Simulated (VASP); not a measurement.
# C (P6_3/mmc) in VASP: single point with PBE

Aim: the single point of C with PBE.

All numbers are computed with VASP 6.6.1; they aren't measurements. Logs are shortened: lines on timing, memory, paths and dates and some standing lists are left out, and cuts for length are marked.

### Step 1. The cell of the first run

Symmetry: P6_3/mmc, No. 194, hexagonal system. The conventional cell has a = 2.522 Å, b = 2.522 Å, c = 12.356 Å, α = 90.00°, β = 90.00°, γ = 120.00°. Within 2.1 Å of C (site symmetry 3m) lie 4 C at 1.54 Å. C (site symmetry 3m) has 4 C at 1.54 Å within 2.1 Å. Within 2.1 Å of C (site symmetry 3m) lie 4 C at 1.54 Å.

### Step 2. Single point, PBE

Contents of INCAR:

```
SYSTEM = C
PREC = Accurate ; ENCUT = 600
EDIFF = 1E-6 ; ISMEAR = -1
SIGMA = 0.1 ; LREAL = .FALSE.
LASPH = .TRUE. ; NELM = 120
ALGO = Normal ; ISIF = 2
LWAVE = .FALSE. ; LCHARG = .FALSE.
GGA = PE ; NBANDS = 36
GGA_COMPAT = .FALSE.
```

Contents of KPOINTS:

```
Automatic mesh
0
G
  6 6 1
  0 0 0
```

Contents of POSCAR:

```
C
1.0
    2.5220988400      0.0000000000      0.0000000000
   -1.2610494200      2.1842016700      0.0000000000
    0.0000000000      0.0000000000     12.3557000000
C
12
Direct
    0.0000000000      0.0000000000      0.1875000000
    0.0000000000      0.0000000000      0.6875000000
    0.0000000000      0.0000000000      0.3125000000
    0.0000000000      0.0000000000      0.8125000000
    0.3333333300      0.6666666700      0.5208300000
    0.6666666700      0.3333333300      0.0208300000
    0.3333333300      0.6666666700      0.9791700000
    0.6666666700      0.3333333300      0.4791700000
    0.3333333300      0.6666666700      0.6458300000
    0.6666666700      0.3333333300      0.1458300000
    0.3333333300      0.6666666700      0.8541700000
    0.6666666700      0.3333333300      0.3541700000
```

Potentials or basis: VASP PAW PBE potentials, release 64 (C).

On the command line:

```bash
$ cat potpaw_PBE.64/C/POTCAR > POTCAR
$ mpirun -np 1 vasp_std > vasp.out
```

OUTCAR:

```text
SYSTEM = C
   PREC = Accurate
   ENCUT = 600
   EDIFF = 1E-6
   ISMEAR = -1
   LREAL = .FALSE.
   LASPH = .TRUE.
   NELM = 120
   ISIF = 2
   GGA = PE

 ion  position               nearest neighbor table
   1  0.000  0.000  0.188-   3 1.54  10 1.54  10 1.54  10 1.54
   2  0.000  0.000  0.688-   4 1.54   9 1.54   9 1.54   9 1.54
   3  0.000  0.000  0.312-   1 1.54  12 1.54  12 1.54  12 1.54
   4  0.000  0.000  0.812-   2 1.54  11 1.54  11 1.54  11 1.54
   5  0.333  0.667  0.521-   8 1.54   8 1.54   8 1.54   9 1.54
   6  0.667  0.333  0.021-   7 1.54   7 1.54   7 1.54  10 1.54
   7  0.333  0.667  0.979-   6 1.54   6 1.54   6 1.54  11 1.54
   8  0.667  0.333  0.479-   5 1.54   5 1.54   5 1.54  12 1.54
   9  0.333  0.667  0.646-   5 1.54   2 1.54   2 1.54   2 1.54
  10  0.667  0.333  0.146-   6 1.54   1 1.54   1 1.54   1 1.54
  11  0.333  0.667  0.854-   7 1.54   4 1.54   4 1.54   4 1.54
  12  0.667  0.333  0.354-   8 1.54   3 1.54   3 1.54   3 1.54

  LATTYP: Found a hexagonal cell.
 ALAT       =     2.5220988400
 C/A-ratio  =     4.8989753312

  Lattice vectors:

 A1 = (   2.5220988400,   0.0000000000,   0.0000000000)
 A2 = (  -1.2610494200,   2.1842016700,   0.0000000000)
 A3 = (   0.0000000000,   0.0000000000,  12.3557000000)

Analysis of symmetry for initial positions (statically):
=====================================================================
 Subroutine PRICEL returns:
 Original cell was already a primitive cell.

 Routine SETGRP: Setting up the symmetry group for a
 hexagonal supercell.

 Subroutine GETGRP returns: Found 24 space group operations
 (whereof 12 operations were pure point group operations)
 out of a pool of 24 trial point group operations.

The static configuration has the point symmetry D_3d.
 The point group associated with its full space group is D_6h.

Analysis of symmetry for dynamics (positions and initial velocities):
=====================================================================
 Subroutine PRICEL returns:
 Original cell was already a primitive cell.

 Routine SETGRP: Setting up the symmetry group for a
 hexagonal supercell.

 Subroutine GETGRP returns: Found 24 space group operations
 (whereof 12 operations were pure point group operations)
 out of a pool of 24 trial point group operations.

The dynamic configuration has the point symmetry D_3d.
 The point group associated with its full space group is D_6h.

 Subroutine INISYM returns: Found 24 space group operations
 (whereof 12 operations are pure point group operations),
 and found     1 'primitive' translations

----------------------------------------------------------------------------------------

                                     Primitive cell

  volume of cell :      68.0647

  direct lattice vectors                    reciprocal lattice vectors
     2.522098840  0.000000000  0.000000000     0.396495167  0.228916591  0.000000000
    -1.261049420  2.184201670  0.000000000     0.000000000  0.457833182  0.000000000
     0.000000000  0.000000000 12.355700000     0.000000000  0.000000000  0.080934306

  length of vectors
     2.522098840  2.522098843 12.355700000     0.457833182  0.457833182  0.080934306

  position of ions in fractional coordinates (direct lattice)
     0.000000000  0.000000000  0.187500000
     0.000000000  0.000000000  0.687500000
     0.000000000  0.000000000  0.312500000
     0.000000000  0.000000000  0.812500000
     0.333333330  0.666666670  0.520830000
     0.666666670  0.333333330  0.020830000
     0.333333330  0.666666670  0.979170000
     0.666666670  0.333333330  0.479170000
     0.333333330  0.666666670  0.645830000
     0.666666670  0.333333330  0.145830000
     0.333333330  0.666666670  0.854170000
     0.666666670  0.333333330  0.354170000

  ion indices of the primitive-cell ions
   primitive index   ion index
                 1           1
                 2           2
                 3           3
                 4           4
                 5           5
                 6           6
                 7           7
                 8           8
                 9           9
                10          10
                11          11
                12          12

----------------------------------------------------------------------------------------

 KPOINTS: Automatic mesh

Automatic generation of k-mesh.
 Grid dimensions read from file:
 generate k-points for:    6    6    1

 Generating k-lattice:

  Cartesian coordinates                     Fractional coordinates (reciprocal lattice)
     0.066082528  0.038152765  0.000000000     0.166666667  0.000000000  0.000000000
     0.000000000  0.076305530  0.000000000     0.000000000  0.166666667  0.000000000
     0.000000000  0.000000000  0.080934306     0.000000000  0.000000000  1.000000000

  Length of vectors
     0.076305530  0.076305530  0.080934306

  Shift w.r.t. Gamma in fractional coordinates (k-lattice)
     0.000000000  0.000000000  0.000000000

 Subroutine IBZKPT returns following result:
 ===========================================

 Found      7 irreducible k-points:

 Following reciprocal coordinates:
            Coordinates               Weight
  0.000000  0.000000  0.000000      1.000000
  0.166667 -0.000000  0.000000      6.000000
  0.333333 -0.000000  0.000000      6.000000
  0.500000  0.000000  0.000000      3.000000
  0.166667  0.166667  0.000000      6.000000
  0.333333  0.166667  0.000000     12.000000
  0.333333  0.333333  0.000000      2.000000
   k-points           NKPTS =      7   k-points in BZ     NKDIM =      7   number of bands    NBANDS=     36
   number of dos      NEDOS =    301   number of ions     NIONS =     12
   total plane-waves  NPLWV =  40000
   dimension x,y,z NGX =    20 NGY =   20 NGZ =  100
   dimension x,y,z NGXF=    40 NGYF=   40 NGZF=  200
   ions per type =              12
   NGX,Y,Z   is equivalent  to a cutoff of  13.18, 13.18, 13.45 a.u.
   NGXF,Y,Z  is equivalent  to a cutoff of  26.37, 26.37, 26.91 a.u.
 SYSTEM =  C
   PREC   = accura    normal or accurate (medium, high low for compatibility)
   ISTART =      0    job   : 0-new  1-cont  2-samecut
   ICHARG =      2    charge: 1-file 2-atom 10-const
   ISPIN  =      1    spin polarized calculation?
   LNONCOLLINEAR =      F non collinear calculations
   LSORBIT =      F    spin-orbit coupling
   LASPH  =      T    aspherical Exc in radial PAW
   ENCUT  =  600.0 eV  44.10 Ry    6.64 a.u.   5.04  5.04 24.68*2*pi/ulx,y,z
   NELM   =    120;   NELMIN=  2; NELMDL= -5     # of ELM steps
   EDIFF  = 0.1E-05   stopping-criterion for ELM
   LREAL  =      F    real-space projection
   EDIFFG = 0.1E-04   stopping-criterion for IOM
   NSW    =      0    number of steps for IOM
   IBRION =     -1    ionic relax: 0-MD 1-quasi-New 2-CG
   NFREE  =      0    steps in history (QN), initial steepest desc. (CG)
   ISIF   =      2    stress and relaxation
   ISYM   =      2    0-nonsym 1-usesym 2-fastsym
   POTIM  = 0.5000    time-step for ionic-motion
   TEBEG  =    0.0;   TEEND  =   0.0 temperature during run
   PSTRESS=    0.0 pullay stress
   NELECT =      48.0000    total number of electrons
   NUPDOWN=      -1.0000    fix difference up-down
   EMIN   =  10.00;   EMAX   =-10.00  energy-range for DOS
   EFERMI =   0.00;   METHOD = LEGACY
   ISMEAR =    -1;   SIGMA  =   0.10  broadening in eV -4-tet -1-fermi 0-gaus
   EFERMI_NEDOS =   21; number of points for ismear=-14 and -15
   IALGO  =     38    algorithm
   IMIX   =      4    mixing-type and parameters
     AMIX     =   0.40;   BMIX     =  1.00
     AMIX_MAG =   1.60;   BMIX_MAG =  1.00
  volume/ion in A,a.u.               =       5.67        38.28
  Fermi-wavevector in a.u.,A,eV,Ry     =   1.457184  2.753679 28.890425  2.123386
  Thomas-Fermi vector in A             =   2.574015
   LORBIT       =      0    0 simple, 1 ext, 2 COOP (PROOUT), +10 PAW based schemes
   GGA     = PE    functional components
   LHFCALC =     F    Hartree Fock is set to
   AEXX    =    0.0000 exact exchange contribution
   IVDW    =     0    specifies the selected vdW correction
   LEPSILON=     F    determine dielectric tensor
   LRPA    =     F    only Hartree local field effects (RPA)
 non-spin polarized calculation
  energy-cutoff  :      600.00
  volume of cell :       68.06
 maximum number of plane-waves:      2301
   NGX = 11   NGY = 11   NGZ = 49

 number of electron      48.0000000 magnetization

 Free energy of the ion-electron system (eV)
  ---------------------------------------------------
  ext. energy  EPLUGINS =         0.00000000
  ---------------------------------------------------
  free energy    TOTEN  =      -109.01481978 eV

  energy without entropy =     -109.01481978  energy(sigma->0) =     -109.01481978

 E-fermi :  11.9269     XC(G=0): -13.2480

 val. band max:        9.8232162692   @ k =   0.0000   0.0000   0.0000
 cond. band min:      14.2027390872   @ k =   0.3333  -0.0000   0.0000
 fundamental gap:      4.3795228181
 Fermi energy:        11.9269020621

 k-point     1 :       0.0000    0.0000    0.0000
  band No.  band energies     occupation
      1     -11.7560      2.00000
      2     -11.0114      2.00000
      3     -10.9645      2.00000
      4      -8.7457      2.00000
      5      -8.7231      2.00000
      6      -5.9575      2.00000
[... 28 lines left out ...]
     35      17.7493      0.00000
     36      17.7493      0.00000

 k-point     2 :       0.1667   -0.0000    0.0000
  band No.  band energies     occupation
      1     -11.0752      2.00000
      2     -10.3366      2.00000
      3     -10.2875      2.00000
      4      -8.0912      2.00000
      5      -8.0657      2.00000
      6      -5.3527      2.00000
[... 28 lines left out ...]
     35      18.5462      0.00000
     36      19.6325      0.00000

 k-point     3 :       0.3333   -0.0000    0.0000
  band No.  band energies     occupation
      1      -9.0710      2.00000
      2      -8.3592      2.00000
      3      -8.2965      2.00000
      4      -6.1986      2.00000
      5      -6.1519      2.00000
      6      -3.6055      2.00000
[... 28 lines left out ...]
     35      19.6939      0.00000
     36      19.8690      0.00000

 k-point     4 :       0.5000    0.0000    0.0000
  band No.  band energies     occupation
      1      -6.2774      2.00000
      2      -6.1637      2.00000
      3      -5.6505      2.00000
      4      -5.1871      2.00000
      5      -4.7585      2.00000
      6      -4.0987      2.00000
[... 28 lines left out ...]
     35      18.4972      0.00000
     36      20.4404      0.00000

 k-point     5 :       0.1667    0.1667    0.0000
  band No.  band energies     occupation
      1      -9.7308      2.00000
      2      -9.0074      2.00000
      3      -8.9516      2.00000
      4      -6.8099      2.00000
      5      -6.7753      2.00000
      6      -4.1662      2.00000
[... 28 lines left out ...]
     35      20.0428      0.00000
     36      20.3256      0.00000

 k-point     6 :       0.3333    0.1667    0.0000
  band No.  band energies     occupation
      1      -7.1612      2.00000
      2      -6.5125      2.00000
      3      -6.4081      2.00000
      4      -4.6180      2.00000
      5      -4.4671      2.00000
      6      -2.8732      2.00000
[... 28 lines left out ...]
     35      19.8604      0.00000
     36      20.3096      0.00000

 k-point     7 :       0.3333    0.3333    0.0000
  band No.  band energies     occupation
      1      -4.5429      2.00000
      2      -4.5429      2.00000
      3      -4.3468      2.00000
      4      -4.2193      2.00000
      5      -4.0051      2.00000
      6      -4.0051      2.00000
[... 28 lines left out ...]
     35      22.1660      0.00000
     36      22.9019      0.00000

------------------------ aborting loop because EDIFF is reached ----------------------------------------

  FORCE on cell =-STRESS in cart. coord.  units (eV):
  Direction    XX          YY          ZZ          XY          YZ          ZX
  --------------------------------------------------------------------------------------
  -------------------------------------------------------------------------------------
  Total       -0.1724174     -0.1724174      3.0708791     -0.0000000      0.0000000      0.0000000
  in kB       -4.0585367     -4.0585367     72.2854861     -0.0000000      0.0000000      0.0000000
  external PRESSURE =      21.3894709 kB  Pullay stress =       0.0000000 kB

 VOLUME and BASIS-vectors are now :
 -----------------------------------------------------------------------------
  energy-cutoff  :      600.00
  volume of cell :       68.06
      direct lattice vectors                 reciprocal lattice vectors
     2.522098840  0.000000000  0.000000000     0.396495167  0.228916591  0.000000000
    -1.261049420  2.184201670  0.000000000     0.000000000  0.457833182  0.000000000
     0.000000000  0.000000000 12.355700000     0.000000000  0.000000000  0.080934306

 POSITION                                       TOTAL-FORCE (eV/Angst)
 -----------------------------------------------------------------------------------
      0.00000      0.00000      2.31669         0.000000      0.000000     -0.346982
      0.00000      0.00000      8.49454        -0.000000     -0.000000     -0.346982
      0.00000      0.00000      3.86116         0.000000      0.000000      0.346982
      0.00000      0.00000     10.03901         0.000000     -0.000000      0.346982
     -0.00000      1.45613      6.43522         0.000000     -0.000000      0.031137
      1.26105      0.72807      0.25737        -0.000000      0.000000      0.031137
     -0.00000      1.45613     12.09833         0.000000      0.000000     -0.031137
      1.26105      0.72807      5.92048        -0.000000      0.000000     -0.031137
     -0.00000      1.45613      7.97968         0.000000     -0.000000     -0.313601
      1.26105      0.72807      1.80183        -0.000000      0.000000     -0.313601
     -0.00000      1.45613     10.55387         0.000000     -0.000000      0.313601
      1.26105      0.72807      4.37602        -0.000000      0.000000      0.313601
 -----------------------------------------------------------------------------------
    total drift:                                0.000000      0.000000      0.000000

  FREE ENERGIE OF THE ION-ELECTRON SYSTEM (eV)
  ---------------------------------------------------
  free  energy   TOTEN  =      -109.0148197813 eV

  energy  without entropy=     -109.0148197810  energy(sigma->0) =     -109.01481978
```

Wall time 23 s (1 thread of Intel Xeon 8481C, shared host); peak memory 0.18 GiB.

What came out:

- Free energy: -109.0148 eV
- Pressure: 2.1 GPa
- Largest force: 0.347 eV/Å
- Band gap on the k mesh: 4.38 eV (least direct gap 5.30 eV)

Forces on the atoms (eV/Å):
```
C    0.000  0.000 -0.347
C    0.000  0.000 -0.347
C    0.000  0.000  0.347
C    0.000  0.000  0.347
C    0.000  0.000  0.031
C    0.000  0.000  0.031
C    0.000  0.000 -0.031
C    0.000  0.000 -0.031
C    0.000  0.000 -0.314
C    0.000  0.000 -0.314
C    0.000  0.000  0.314
C    0.000  0.000  0.314
```

Levels at points of the mesh, in eV from the valence-band top:
| k point | band 21 | band 22 | band 23 | band 24 | band 25 | band 26 | band 27 | band 28 |
| --- | --- | --- | --- | --- | --- | --- | --- | --- |
| (0.00, 0.00, 0.00) | -0.99 | -0.15 | 0.00 | 0.00 | 5.30 | 5.30 | 5.66 | 6.37 |
| (0.50, 0.00, 0.00) | -4.06 | -4.05 | -3.63 | -2.89 | 4.52 | 5.10 | 5.26 | 5.62 |

Caveat: the k points lie up to 0.51 Å⁻¹ apart.
